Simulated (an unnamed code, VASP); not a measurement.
**Si3BTe2 in VASP and in the unnamed code**

```xyz
6
Lattice="3.5986 0.0000 0.0000 0.0000 3.5986 0.0000 0.0000 0.0000 11.3949" Properties=species:S:1:pos:R:3 pbc="T T T"
Si    1.7993    1.7993    2.0365
Si    1.7993    1.7993    5.6974
Si    1.7993    1.7993    9.3584
B     0.0000    0.0000    0.0000
Te    0.0000    0.0000    3.7995
Te    0.0000    0.0000    7.5954
```

Change from the starting cell: species swapped into the Pr3MgAl2 type (P4/mmm, No. 123).

Alike in both runs: task single point; functional PBE; k mesh 6 × 6 × 2; occupations gaussian, width 0.1 eV; no spin polarisation.

|  | VASP | unnamed code |
| --- | --- | --- |
| version | VASP 6.6.1 | unnamed code |
| potentials or method | VASP PAW PBE potentials, release 64 (Si, B, Te) | scalar-relativistic, plane waves, PAW |
| plane-wave cutoff (eV) | 520 | 420 |
| valence electrons in the cell | 27 | 47 |

The unnamed code gave:

```
gap on the k mesh at the Fermi level (eV)                     : none
pressure (GPa)                                                : -7.4
traceless stress, the component that is largest in VASP (GPa) : -1.97
rms of the force components (eV/Å)                            : 0.153
```

Problem. Estimate VASP's values.

Solution. gap on the k mesh at the Fermi level (eV): none; pressure (GPa): -7.4; traceless stress, the component that is largest in VASP (GPa): -1.96; rms of the force components (eV/Å): 0.153.

Atom by atom the forces differ by 0.000 eV/Å (rms over components). A gap of «none» marks a metal or a gap that the smearing closes. VASP's potentials hold 27 valence electrons a cell and the unnamed code's 47, so a difference there can come from the potentials and not from the codes.

Neither program's run includes spin-orbit coupling.

Time and hardware:

- unnamed code: 4 s of wall time on 1 thread of an Intel Xeon 6975P-C (Granite Rapids), started by `dft run input.yaml --threads 1 --pin off --max-ram 2560MiB --backend cpu --events-out ev --progress --plain --runs-dir out`.

Each run was timed once on a shared host, so it is rough. A run may also have computed things that aren't shown. The unnamed code was a development build.
